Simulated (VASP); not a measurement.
# ZrS2 in VASP: single point with PBE

Aim: the single point of ZrS2 with PBE.

Program: VASP 6.6.1. These are calculated values, not measurements. Logs are shortened: lines on timing, memory, paths and dates and some standing lists are left out, and cuts for length are marked.

**1. The cell of the first run**

The cell holds a slab with vacuum, 3 atoms: a = 3.717 Å, b = 3.717 Å, c = 24.120 Å, α = 90.00°, β = 90.00°, γ = 120.00°.

**2. Single point, PBE**

File INCAR:

```
SYSTEM = ZrS2
PREC = Accurate
ENCUT = 400
EDIFF = 1E-6
ISMEAR = 0
SIGMA = 0.04
LREAL = .False.
LASPH = .True.
NELM = 120
ALGO = Normal
ISIF = 2
LWAVE = .False.
LCHARG = .False.
LDIPOL = .True.
IDIPOL = 3
DIPOL = 0.5 0.5 0.363
GGA = PE
NBANDS = 19
GGA_COMPAT = .False.
NELMDL = -8
```

File KPOINTS:

```
Automatic mesh
0
Gamma
  12 12 1
  0 0 0
```

File POSCAR:

```
ZrS2
1.0
    3.7170116078      0.0000000000      0.0000000000
   -1.8585058039      3.2190264785      0.0000000000
    0.0000000000      0.0000000000     24.1200000000
S Zr
2 1
Direct
    0.3333333333      0.6666666667      0.3032179093
    0.6666666667      0.3333333333      0.4220840798
    0.0000000000      0.0000000000      0.3626355582
```

Potentials or basis: VASP PAW PBE potentials, release 64 (S, Zr_sv).

On the command line:

```console
$ cat potpaw_PBE.64/S/POTCAR potpaw_PBE.64/Zr_sv/POTCAR > POTCAR
$ mpirun -np 1 vasp_std > vasp.out
```

OUTCAR:

```text
SYSTEM = ZrS2
   PREC = Accurate
   ENCUT = 400
   EDIFF = 1E-6
   ISMEAR = 0
   LREAL = .False.
   LASPH = .True.
   NELM = 120
   ISIF = 2
   GGA = PE
   NELMDL = -8

 ion  position               nearest neighbor table
   1  0.333  0.667  0.303-   3 2.58   3 2.58   3 2.58
   2  0.667  0.333  0.422-   3 2.58   3 2.58   3 2.58
   3  0.000  0.000  0.363-   1 2.58   1 2.58   1 2.58   2 2.58   2 2.58   2 2.58

  LATTYP: Found a hexagonal cell.
 ALAT       =     3.7170116078
 C/A-ratio  =     6.4890838515

  Lattice vectors:

 A1 = (   3.7170116078,   0.0000000000,   0.0000000000)
 A2 = (  -1.8585058039,   3.2190264785,   0.0000000000)
 A3 = (   0.0000000000,   0.0000000000,  24.1200000000)

Analysis of symmetry for initial positions (statically):
=====================================================================
 Subroutine PRICEL returns:
 Original cell was already a primitive cell.

 Routine SETGRP: Setting up the symmetry group for a
 hexagonal supercell.

 Subroutine GETGRP returns: Found  6 space group operations
 (whereof  6 operations were pure point group operations)
 out of a pool of 24 trial point group operations.

The static configuration has the point symmetry C_3v.

Analysis of symmetry for dynamics (positions and initial velocities):
=====================================================================
 Subroutine PRICEL returns:
 Original cell was already a primitive cell.

 Routine SETGRP: Setting up the symmetry group for a
 hexagonal supercell.

 Subroutine GETGRP returns: Found  6 space group operations
 (whereof  6 operations were pure point group operations)
 out of a pool of 24 trial point group operations.

The dynamic configuration has the point symmetry C_3v.

 Subroutine INISYM returns: Found  6 space group operations
 (whereof  6 operations are pure point group operations),
 and found     1 'primitive' translations

----------------------------------------------------------------------------------------

                                     Primitive cell

  volume of cell :     288.5996

  direct lattice vectors                    reciprocal lattice vectors
     3.717011608  0.000000000  0.000000000     0.269033327  0.155326464  0.000000000
    -1.858505804  3.219026479  0.000000000     0.000000000  0.310652928  0.000000000
     0.000000000  0.000000000 24.120000000     0.000000000  0.000000000  0.041459370

  length of vectors
     3.717011608  3.717011608 24.120000000     0.310652928  0.310652928  0.041459370

  position of ions in fractional coordinates (direct lattice)
     0.333333333  0.666666667  0.303217909
     0.666666667  0.333333333  0.422084080
     0.000000000  0.000000000  0.362635558

  ion indices of the primitive-cell ions
   primitive index   ion index
                 1           1
                 2           2
                 3           3

----------------------------------------------------------------------------------------

 KPOINTS: Automatic mesh

Automatic generation of k-mesh.
 Grid dimensions read from file:
 generate k-points for:   12   12    1

 Generating k-lattice:

  Cartesian coordinates                     Fractional coordinates (reciprocal lattice)
     0.022419444  0.012943872  0.000000000     0.083333333  0.000000000  0.000000000
     0.000000000  0.025887744  0.000000000     0.000000000  0.083333333  0.000000000
     0.000000000  0.000000000  0.041459370     0.000000000  0.000000000  1.000000000

  Length of vectors
     0.025887744  0.025887744  0.041459370

  Shift w.r.t. Gamma in fractional coordinates (k-lattice)
     0.000000000  0.000000000  0.000000000

 Subroutine IBZKPT returns following result:
 ===========================================

 Found     19 irreducible k-points:

 Following reciprocal coordinates:
            Coordinates               Weight
  0.000000  0.000000  0.000000      1.000000
  0.083333  0.000000  0.000000      6.000000
  0.166667  0.000000  0.000000      6.000000
  0.250000  0.000000  0.000000      6.000000
  0.333333  0.000000  0.000000      6.000000
  0.416667  0.000000  0.000000      6.000000
[... 11 lines left out ...]
  0.333333  0.250000  0.000000     12.000000
  0.333333  0.333333  0.000000      2.000000
   k-points           NKPTS =     19   k-points in BZ     NKDIM =     19   number of bands    NBANDS=     19
   number of dos      NEDOS =    301   number of ions     NIONS =      3
   total plane-waves  NPLWV =  92160
   dimension x,y,z NGX =    24 NGY =   24 NGZ =  160
   dimension x,y,z NGXF=    48 NGYF=   48 NGZF=  320
   ions per type =               2   1
   NGX,Y,Z   is equivalent  to a cutoff of  10.73, 10.73, 11.03 a.u.
   NGXF,Y,Z  is equivalent  to a cutoff of  21.47, 21.47, 22.06 a.u.
 SYSTEM =  ZrS2
   PREC   = accura    normal or accurate (medium, high low for compatibility)
   ISTART =      0    job   : 0-new  1-cont  2-samecut
   ICHARG =      2    charge: 1-file 2-atom 10-const
   ISPIN  =      1    spin polarized calculation?
   LNONCOLLINEAR =      F non collinear calculations
   LSORBIT =      F    spin-orbit coupling
   LASPH  =      T    aspherical Exc in radial PAW
   ENCUT  =  400.0 eV  29.40 Ry    5.42 a.u.   6.06  6.06 39.33*2*pi/ulx,y,z
   NELM   =    120;   NELMIN=  2; NELMDL= -8     # of ELM steps
   EDIFF  = 0.1E-05   stopping-criterion for ELM
   LREAL  =      F    real-space projection
   EDIFFG = 0.1E-04   stopping-criterion for IOM
   NSW    =      0    number of steps for IOM
   IBRION =     -1    ionic relax: 0-MD 1-quasi-New 2-CG
   NFREE  =      0    steps in history (QN), initial steepest desc. (CG)
   ISIF   =      2    stress and relaxation
   ISYM   =      2    0-nonsym 1-usesym 2-fastsym
   POTIM  = 0.5000    time-step for ionic-motion
   TEBEG  =    0.0;   TEEND  =   0.0 temperature during run
   PSTRESS=    0.0 pullay stress
   NELECT =      24.0000    total number of electrons
   NUPDOWN=      -1.0000    fix difference up-down
   EMIN   =  10.00;   EMAX   =-10.00  energy-range for DOS
   EFERMI =   0.00;   METHOD = LEGACY
   ISMEAR =     0;   SIGMA  =   0.04  broadening in eV -4-tet -1-fermi 0-gaus
   EFERMI_NEDOS =   21; number of points for ismear=-14 and -15
   IALGO  =     38    algorithm
   IMIX   =      4    mixing-type and parameters
     AMIX     =   0.40;   BMIX     =  1.00
     AMIX_MAG =   1.60;   BMIX_MAG =  1.00
  volume/ion in A,a.u.               =      96.20       649.19
  Fermi-wavevector in a.u.,A,eV,Ry     =   0.714573  1.350347  6.947335  0.510615
  Thomas-Fermi vector in A             =   1.802508
   LORBIT       =      0    0 simple, 1 ext, 2 COOP (PROOUT), +10 PAW based schemes
   GGA     = PE    functional components
   LHFCALC =     F    Hartree Fock is set to
   AEXX    =    0.0000 exact exchange contribution
   IVDW    =     0    specifies the selected vdW correction
   LEPSILON=     F    determine dielectric tensor
   LRPA    =     F    only Hartree local field effects (RPA)
 non-spin polarized calculation
 Gauss-broadening in eV      SIGMA  =   0.04
  energy-cutoff  :      400.00
  volume of cell :      288.60
 maximum number of plane-waves:      5328
   NGX = 13   NGY = 13   NGZ = 79

 dipolmoment           0.000000      0.000000     -0.000000 electrons x Angstroem

 number of electron      23.9999998 magnetization

 dipolmoment           0.000000      0.000000      0.000155 electrons x Angstroem

 Free energy of the ion-electron system (eV)
  ---------------------------------------------------
  ext. energy  EPLUGINS =         0.00000000
  ---------------------------------------------------
  free energy    TOTEN  =       -21.42862377 eV

  energy without entropy =      -21.42862377  energy(sigma->0) =      -21.42862377

 E-fermi :  -3.6244     XC(G=0):  -2.6966

 val. band max:       -3.9165026260   @ k =   0.0000   0.0000   0.0000
 cond. band min:      -2.6257244297   @ k =   0.5000   0.0000   0.0000
 fundamental gap:      1.2907781963
 Fermi energy:        -3.6243820865

 k-point     1 :       0.0000    0.0000    0.0000
  band No.  band energies     occupation
      1     -52.8207      2.00000
      2     -30.8680      2.00000
      3     -30.7251      2.00000
      4     -30.7251      2.00000
      5     -16.1757      2.00000
      6     -15.0344      2.00000
[... 11 lines left out ...]
     18       1.6398      0.00000
     19       2.2004      0.00000

 k-point     2 :       0.0833    0.0000    0.0000
  band No.  band energies     occupation
      1     -52.8197      2.00000
      2     -30.8648      2.00000
      3     -30.7407      2.00000
      4     -30.7284      2.00000
      5     -16.1088      2.00000
      6     -15.0464      2.00000
[... 11 lines left out ...]
     18       1.8431      0.00000
     19       2.3498      0.00000

 k-point     3 :       0.1667    0.0000    0.0000
  band No.  band energies     occupation
      1     -52.8168      2.00000
      2     -30.8559      2.00000
      3     -30.7829      2.00000
      4     -30.7376      2.00000
      5     -15.9226      2.00000
      6     -15.0779      2.00000
[... 11 lines left out ...]
     18       2.3291      0.00000
     19       2.7034      0.00000

 k-point     4 :       0.2500    0.0000    0.0000
  band No.  band energies     occupation
      1     -52.8129      2.00000
      2     -30.8469      2.00000
      3     -30.8366      2.00000
      4     -30.7500      2.00000
      5     -15.6652      2.00000
      6     -15.1103      2.00000
[... 297 lines left out ...]
     18       4.1173      0.00000
     19       4.2911      0.00000

 k-point    18 :       0.3333    0.2500    0.0000
  band No.  band energies     occupation
      1     -52.8036      2.00000
      2     -30.9097      2.00000
      3     -30.8434      2.00000
      4     -30.8142      2.00000
      5     -15.1509      2.00000
      6     -15.0196      2.00000
[... 11 lines left out ...]
     18       4.2861      0.00000
     19       4.5981      0.00000

 k-point    19 :       0.3333    0.3333    0.0000
  band No.  band energies     occupation
      1     -52.8031      2.00000
      2     -30.8811      2.00000
      3     -30.8811      2.00000
      4     -30.8128      2.00000
      5     -15.0688      2.00000
      6     -15.0663      2.00000
[... 11 lines left out ...]
     18       4.7775      0.00000
     19       5.1397      0.00000

------------------------ aborting loop because EDIFF is reached ----------------------------------------

 vacuum level on the upper side and lower side of the slab       (xc-potential included)        -0.009        -0.012

  FORCE on cell =-STRESS in cart. coord.  units (eV):
  Direction    XX          YY          ZZ          XY          YZ          ZX
  --------------------------------------------------------------------------------------
  -------------------------------------------------------------------------------------
  Total       -0.5976401     -0.5976401     -0.0270943      0.0000000      0.0000000      0.0000000
  in kB       -3.3178332     -3.3178332     -0.1504157      0.0000000      0.0000000      0.0000000
  external PRESSURE =      -2.2620274 kB  Pullay stress =       0.0000000 kB

 VOLUME and BASIS-vectors are now :
 -----------------------------------------------------------------------------
  energy-cutoff  :      400.00
  volume of cell :      288.60
      direct lattice vectors                 reciprocal lattice vectors
     3.717011608  0.000000000  0.000000000     0.269033327  0.155326464  0.000000000
    -1.858505804  3.219026479  0.000000000     0.000000000  0.310652928  0.000000000
     0.000000000  0.000000000 24.120000000     0.000000000  0.000000000  0.041459370

 POSITION                                       TOTAL-FORCE (eV/Angst)
 -----------------------------------------------------------------------------------
     -0.00000      2.14602      7.31362        -0.000000     -0.000000     -0.008016
      1.85851      1.07301     10.18067        -0.000000      0.000000      0.002528
      0.00000      0.00000      8.74677         0.000000     -0.000000      0.005488
 -----------------------------------------------------------------------------------
    total drift:                                0.000000     -0.000000     -0.000019

  FREE ENERGIE OF THE ION-ELECTRON SYSTEM (eV)
  ---------------------------------------------------
  free  energy   TOTEN  =       -21.4286237729 eV

  energy  without entropy=      -21.4286237729  energy(sigma->0) =      -21.42862377

 vacuum level on the upper side and lower side of the slab         2.536         2.534
```

It took 2.2 min on 1 thread of Intel Xeon 8481C, shared host; peak memory 0.31 GiB.

Results:

```yaml
Free_energy: -21.4286 eV
Largest_force: 0.008 eV/Å
Band_gap_on_the_k_mesh: 1.29 eV (least direct gap 1.70 eV)
```

Forces in eV/Å, atoms in the order of the input:
```
S    0.000  0.000 -0.008
S    0.000  0.000  0.003
Zr   0.000  0.000  0.005
```

Levels at points of the mesh, in eV from the valence-band top:
```csv
k point,band 10,band 11,band 12,band 13,band 14,band 15
"(0.00, 0.00, 0.00)",-0.70,0.00,0.00,1.70,1.70,2.70
"(0.50, 0.00, 0.00)",-2.07,-1.04,-0.93,1.29,3.31,3.55
```
